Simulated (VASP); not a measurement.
# Cd3O2 (P4/mmm) in VASP: relaxation of cell and atoms with PBE

Aim: the relaxation of cell and atoms of Cd3O2 with PBE.

All numbers are computed with VASP 6.6.1; they aren't measurements. Logs are shortened: lines on timing, memory, paths and dates and some standing lists are left out, and cuts for length are marked.

## (1) The cell of the first run

It takes space group P4/mmm (No. 123, tetragonal). Conventional cell: a = 4.740 Å, b = 4.740 Å, c = 4.729 Å, α = 90.00°, β = 90.00°, γ = 90.00°. Within 3.4 Å of Cd (site symmetry mmm) lie 4 O at 2.47 Å and 8 Cd at 3.35 Å. Within 2.2 Å of Cd (site symmetry 4/mmm) lie 2 O at 1.69 Å. Within 1.8 Å of O (site symmetry 4mm) lie 1 O at 1.36 Å and 1 Cd at 1.69 Å.

The cell was generated, and may not be a known phase.

## (2) Relaxation of cell and atoms, PBE

Input file INCAR:

```
PREC = Accurate
ENCUT = 600
EDIFF = 1E-7
ISMEAR = 0
SIGMA = 0.2
LREAL = False
LASPH = True
NELM = 120
ALGO = Normal
ISIF = 3
LWAVE = False
LCHARG = False
GGA = PE
IBRION = 2
NSW = 36
EDIFFG = -0.08
GGA_COMPAT = False
NELMIN = 4
```

Input file KPOINTS:

```
regular mesh
0
Gamma
  4 4 4
```

Input file POSCAR:

```
Cd3O2
1.0
    4.7400833000      0.0000000000      0.0000000000
    0.0000000000      4.7400833000      0.0000000000
    0.0000000000      0.0000000000      4.7292914200
Cd O
3 2
Direct
    0.0000000000      0.5000000000      0.0000000000
    0.5000000000      0.0000000000      0.0000000000
    0.5000000000      0.5000000000      0.5000000000
    0.5000000000      0.5000000000      0.8563914900
    0.5000000000      0.5000000000      0.1436085100
```

Potentials or basis: VASP PAW PBE potentials, release 64 (Cd, O).

The run is started by

```sh
$ cat potpaw_PBE.64/Cd/POTCAR potpaw_PBE.64/O/POTCAR > POTCAR
$ mpirun -np 1 vasp_std > vasp.out
```

OUTCAR:

```text
PREC = Accurate
   ENCUT = 600
   EDIFF = 1E-7
   ISMEAR = 0
   LREAL = False
   LASPH = True
   NELM = 120
   ISIF = 3
   GGA = PE
   IBRION = 2
   NSW = 36
   EDIFFG = -0.08
   NELMIN = 4

 ion  position               nearest neighbor table
   1  0.000  0.500  0.000-   4 2.47   5 2.47   4 2.47   5 2.47   3 3.35   3 3.35   3 3.35   3 3.35
                             2 3.35   2 3.35   2 3.35   2 3.35
   2  0.500  0.000  0.000-   4 2.47   5 2.47   4 2.47   5 2.47   3 3.35   3 3.35   3 3.35   3 3.35
                             1 3.35   1 3.35   1 3.35   1 3.35
   3  0.500  0.500  0.500-   4 1.69   5 1.69   1 3.35   2 3.35   1 3.35   2 3.35   2 3.35   2 3.35
                             1 3.35   1 3.35
   4  0.500  0.500  0.856-   5 1.36   3 1.69   1 2.47   2 2.47   2 2.47   1 2.47
   5  0.500  0.500  0.144-   4 1.36   3 1.69   1 2.47   2 2.47   2 2.47   1 2.47

  LATTYP: Found a simple tetragonal cell.
 ALAT       =     4.7400833000
 C/A-ratio  =     0.9977232721

  Lattice vectors:

 A1 = (   4.7400833000,   0.0000000000,   0.0000000000)
 A2 = (   0.0000000000,   4.7400833000,   0.0000000000)
 A3 = (   0.0000000000,   0.0000000000,   4.7292914200)

Analysis of symmetry for initial positions (statically):
=====================================================================
 Subroutine PRICEL returns:
 Original cell was already a primitive cell.

 Routine SETGRP: Setting up the symmetry group for a
 simple tetragonal supercell.

 Subroutine GETGRP returns: Found 16 space group operations
 (whereof 16 operations were pure point group operations)
 out of a pool of 16 trial point group operations.

The static configuration has the point symmetry D_4h.

Analysis of symmetry for dynamics (positions and initial velocities):
=====================================================================
 Subroutine PRICEL returns:
 Original cell was already a primitive cell.

 Routine SETGRP: Setting up the symmetry group for a
 simple tetragonal supercell.

 Subroutine GETGRP returns: Found 16 space group operations
 (whereof 16 operations were pure point group operations)
 out of a pool of 16 trial point group operations.

The dynamic configuration has the point symmetry D_4h.

 Subroutine INISYM returns: Found 16 space group operations
 (whereof 16 operations are pure point group operations),
 and found     1 'primitive' translations

----------------------------------------------------------------------------------------

                                     Primitive cell

  volume of cell :     106.2596

  direct lattice vectors                    reciprocal lattice vectors
     4.740083300  0.000000000  0.000000000     0.210966757  0.000000000  0.000000000
     0.000000000  4.740083300  0.000000000     0.000000000  0.210966757  0.000000000
     0.000000000  0.000000000  4.729291420     0.000000000  0.000000000  0.211448167

  length of vectors
     4.740083300  4.740083300  4.729291420     0.210966757  0.210966757  0.211448167

  position of ions in fractional coordinates (direct lattice)
     0.000000000  0.500000000  0.000000000
     0.500000000  0.000000000  0.000000000
     0.500000000  0.500000000  0.500000000
     0.500000000  0.500000000  0.856391490
     0.500000000  0.500000000  0.143608510

  ion indices of the primitive-cell ions
   primitive index   ion index
                 1           1
                 2           2
                 3           3
                 4           4
                 5           5

----------------------------------------------------------------------------------------

 KPOINTS: regular mesh

Automatic generation of k-mesh.
 Grid dimensions read from file:
 generate k-points for:    4    4    4

 Generating k-lattice:

  Cartesian coordinates                     Fractional coordinates (reciprocal lattice)
     0.052741689  0.000000000  0.000000000     0.250000000  0.000000000  0.000000000
     0.000000000  0.052741689  0.000000000     0.000000000  0.250000000  0.000000000
     0.000000000  0.000000000  0.052862042     0.000000000  0.000000000  0.250000000

  Length of vectors
     0.052741689  0.052741689  0.052862042

  Shift w.r.t. Gamma in fractional coordinates (k-lattice)
     0.000000000  0.000000000  0.000000000

 Subroutine IBZKPT returns following result:
 ===========================================

 Found     18 irreducible k-points:

 Following reciprocal coordinates:
            Coordinates               Weight
  0.000000  0.000000  0.000000      1.000000
  0.250000  0.000000  0.000000      4.000000
  0.500000  0.000000  0.000000      2.000000
  0.250000  0.250000  0.000000      4.000000
  0.500000  0.250000  0.000000      4.000000
  0.500000  0.500000  0.000000      1.000000
[... 10 lines left out ...]
  0.500000  0.250000  0.500000      4.000000
  0.500000  0.500000  0.500000      1.000000
   k-points           NKPTS =     18   k-points in BZ     NKDIM =     18   number of bands    NBANDS=     28
   number of dos      NEDOS =    301   number of ions     NIONS =      5
   total plane-waves  NPLWV =  64000
   dimension x,y,z NGX =    40 NGY =   40 NGZ =   40
   dimension x,y,z NGXF=    80 NGYF=   80 NGZF=   80
   ions per type =               3   2
   NGX,Y,Z   is equivalent  to a cutoff of  14.03, 14.03, 14.06 a.u.
   NGXF,Y,Z  is equivalent  to a cutoff of  28.06, 28.06, 28.12 a.u.
 SYSTEM =  unknown system
   PREC   = accura    normal or accurate (medium, high low for compatibility)
   ISTART =      0    job   : 0-new  1-cont  2-samecut
   ICHARG =      2    charge: 1-file 2-atom 10-const
   ISPIN  =      1    spin polarized calculation?
   LNONCOLLINEAR =      F non collinear calculations
   LSORBIT =      F    spin-orbit coupling
   LASPH  =      T    aspherical Exc in radial PAW
   ENCUT  =  600.0 eV  44.10 Ry    6.64 a.u.   9.47  9.47  9.45*2*pi/ulx,y,z
   NELM   =    120;   NELMIN=  4; NELMDL= -5     # of ELM steps
   EDIFF  = 0.1E-06   stopping-criterion for ELM
   LREAL  =      F    real-space projection
   EDIFFG = -.8E-01   stopping-criterion for IOM
   NSW    =     36    number of steps for IOM
   IBRION =      2    ionic relax: 0-MD 1-quasi-New 2-CG
   NFREE  =      1    steps in history (QN), initial steepest desc. (CG)
   ISIF   =      3    stress and relaxation
   ISYM   =      2    0-nonsym 1-usesym 2-fastsym
   POTIM  = 0.5000    time-step for ionic-motion
   TEBEG  =    0.0;   TEEND  =   0.0 temperature during run
   PSTRESS=    0.0 pullay stress
   NELECT =      48.0000    total number of electrons
   NUPDOWN=      -1.0000    fix difference up-down
   EMIN   =  10.00;   EMAX   =-10.00  energy-range for DOS
   EFERMI =   0.00;   METHOD = LEGACY
   ISMEAR =     0;   SIGMA  =   0.20  broadening in eV -4-tet -1-fermi 0-gaus
   EFERMI_NEDOS =   21; number of points for ismear=-14 and -15
   IALGO  =     38    algorithm
   IMIX   =      4    mixing-type and parameters
     AMIX     =   0.40;   BMIX     =  1.00
     AMIX_MAG =   1.60;   BMIX_MAG =  1.00
  volume/ion in A,a.u.               =      21.25       143.41
  Fermi-wavevector in a.u.,A,eV,Ry     =   1.256124  2.373730 21.467924  1.577848
  Thomas-Fermi vector in A             =   2.389847
   LORBIT       =      0    0 simple, 1 ext, 2 COOP (PROOUT), +10 PAW based schemes
   GGA     = PE    functional components
   LHFCALC =     F    Hartree Fock is set to
   AEXX    =    0.0000 exact exchange contribution
   IVDW    =     0    specifies the selected vdW correction
   LEPSILON=     F    determine dielectric tensor
   LRPA    =     F    only Hartree local field effects (RPA)
 conjugate gradient relaxation of ions
 non-spin polarized calculation
 Gauss-broadening in eV      SIGMA  =   0.20
  energy-cutoff  :      600.00
  volume of cell :      106.26
 maximum number of plane-waves:      3575
 NGX is ok and might be reduce to    40

--------------------------------------- Ionic step        1  -------------------------------------------

 number of electron      48.0000019 magnetization

 Free energy of the ion-electron system (eV)
  ---------------------------------------------------
  ext. energy  EPLUGINS =         0.00000000
  ---------------------------------------------------
  free energy    TOTEN  =        -4.57547642 eV

  energy without entropy =       -4.52675305  energy(sigma->0) =       -4.55111473

------------------------ aborting loop because EDIFF is reached ----------------------------------------

  FORCE on cell =-STRESS in cart. coord.  units (eV):
  Direction    XX          YY          ZZ          XY          YZ          ZX
  --------------------------------------------------------------------------------------
  -------------------------------------------------------------------------------------
  Total        7.4729885      7.4729885     56.4665919      0.0000000     -0.0000000     -0.0000000
  in kB      112.6774149    112.6774149    851.4009593      0.0000000     -0.0000000     -0.0000000
  external PRESSURE =     358.9185964 kB  Pullay stress =       0.0000000 kB
[... 98 lines left out ...]
  FREE ENERGIE OF THE ION-ELECTRON SYSTEM (eV)
  ---------------------------------------------------
  free  energy   TOTEN  =        -8.1400040209 eV

  energy  without entropy=       -8.0199512149  energy(sigma->0) =       -8.07997762

 E-fermi :  -0.7739     XC(G=0):  -7.3603

 val. band max:       -0.7916208123   @ k =   0.5000   0.5000   0.5000
 cond. band min:      -0.7692508450   @ k =   0.5000   0.2500   0.2500
 fundamental gap:      0.0223699672
 Fermi energy:        -0.7738555933

 k-point     1 :       0.0000    0.0000    0.0000
  band No.  band energies     occupation
      1     -21.6073      2.00000
      2     -16.2798      2.00000
      3      -9.3852      2.00000
      4      -9.2918      2.00000
      5      -9.1733      2.00000
      6      -9.1733      2.00000
[... 547 lines left out ...]
     27       1.6253      0.00000
     28       3.0088      0.00000

[... ionic steps 4 to 15 ...]

--------------------------------------- Ionic step       16  -------------------------------------------

 number of electron      47.9999960 magnetization

------------------------ aborting loop because EDIFF is reached ----------------------------------------

  FORCE on cell =-STRESS in cart. coord.  units (eV):
  Direction    XX          YY          ZZ          XY          YZ          ZX
  --------------------------------------------------------------------------------------
  -------------------------------------------------------------------------------------
  Total        0.1590503      0.1590503      0.5939348      0.0000000      0.0000000     -0.0000000
  in kB        2.2263977      2.2263977      8.3139450      0.0000000      0.0000000     -0.0000000
  external PRESSURE =       4.2555802 kB  Pullay stress =       0.0000000 kB
[... 63 lines left out ...]
  energy  without entropy=      -13.9760471670  energy(sigma->0) =      -13.99047258

--------------------------------------- Ionic step       18  -------------------------------------------

 number of electron      47.9999953 magnetization

 Free energy of the ion-electron system (eV)
  ---------------------------------------------------
  ext. energy  EPLUGINS =         0.00000000
  ---------------------------------------------------
  free energy    TOTEN  =       -14.00866221 eV

  energy without entropy =      -13.97852718  energy(sigma->0) =      -13.99359470

 E-fermi :   1.1637     XC(G=0):  -8.7863

 val. band max:        1.0745225173   @ k =   0.5000   0.0000   0.5000
 cond. band min:       1.1894329524   @ k =   0.5000   0.0000   0.0000
 fundamental gap:      0.1149104351
 Fermi energy:         1.1637315846

 k-point     1 :       0.0000    0.0000    0.0000
  band No.  band energies     occupation
      1     -17.6746      2.00000
      2     -16.8808      2.00000
      3      -8.9645      2.00000
      4      -8.2355      2.00000
      5      -8.1231      2.00000
      6      -8.1231      2.00000
[... 579 lines left out ...]
  FREE ENERGIE OF THE ION-ELECTRON SYSTEM (eV)
  ---------------------------------------------------
  free  energy   TOTEN  =       -14.0086622056 eV

  energy  without entropy=      -13.9785271844  energy(sigma->0) =      -13.99359470

 reached required accuracy - stopping structural energy minimisation
```

Wall time 15 min (1 thread of Intel Xeon 8259CL, shared host); peak memory 0.28 GiB.

Results:

```
Free energy                           : -14.0087 eV
Relaxed volume                        : 22.95 Å³/atom
Relaxed cell                          : a = 4.146 Å, b = 4.146 Å, c = 6.677 Å, α = 90.00°, β = 90.00°, γ = 90.00°
Space group after relaxing (to 0.1 Å) : P4/mmm (No. 123)
Pressure after relaxing               : 0.0 GPa
Largest force after relaxing          : 0.009 eV/Å
Band gap on the k mesh                : 0.11 eV (least direct gap 0.35 eV)
```

Forces on the atoms (eV/Å):
```
Cd   0.000  0.000  0.000
Cd   0.000  0.000  0.000
Cd   0.000  0.000  0.000
O    0.000  0.000  0.009
O    0.000  0.000 -0.009
```

Stress tensor (GPa, compression positive):
```
 0.27  0.00  0.00
 0.00  0.27  0.00
 0.00  0.00 -0.51
```

Final structure:
```cif
data_structure
_symmetry_space_group_name_H-M 'P 1'
_symmetry_Int_Tables_number 1
_cell_length_a 4.1457
_cell_length_b 4.1457
_cell_length_c 6.6772
_cell_angle_alpha 90.000
_cell_angle_beta 90.000
_cell_angle_gamma 90.000
_cell_volume 114.76
loop_
_atom_site_label
_atom_site_type_symbol
_atom_site_fract_x
_atom_site_fract_y
_atom_site_fract_z
_atom_site_occupancy
Cd1 Cd 0.00000 0.50000 0.00000 1
Cd2 Cd 0.50000 0.00000 0.00000 1
Cd3 Cd 0.50000 0.50000 0.50000 1
O1 O 0.50000 0.50000 0.79978 1
O2 O 0.50000 0.50000 0.20022 1
```

Levels at points of the mesh, in eV from the valence-band top:
| k point | band 22 | band 23 | band 24 | band 25 | band 26 | band 27 |
| --- | --- | --- | --- | --- | --- | --- |
| (0.00, 0.00, 0.00) | -3.33 | -2.11 | -2.11 | 1.50 | 1.59 | 3.81 |
| (0.50, 0.00, 0.00) | -3.10 | -2.13 | -1.09 | 0.11 | 1.21 | 2.87 |
| (0.50, 0.50, 0.00) | -3.32 | -2.91 | -0.81 | 2.24 | 2.24 | 2.53 |
| (0.00, 0.00, 0.50) | -2.55 | -2.55 | -1.99 | 0.24 | 3.88 | 3.94 |
| (0.50, 0.00, 0.50) | -3.20 | -2.55 | 0.00 | 0.35 | 1.21 | 1.85 |
| (0.50, 0.50, 0.50) | -3.93 | -3.37 | -0.77 | 2.40 | 2.40 | 2.49 |

Caveat: a cell axis changed by over 15 % at a fixed basis, so the end point is rough. A k mesh can miss the band edges.
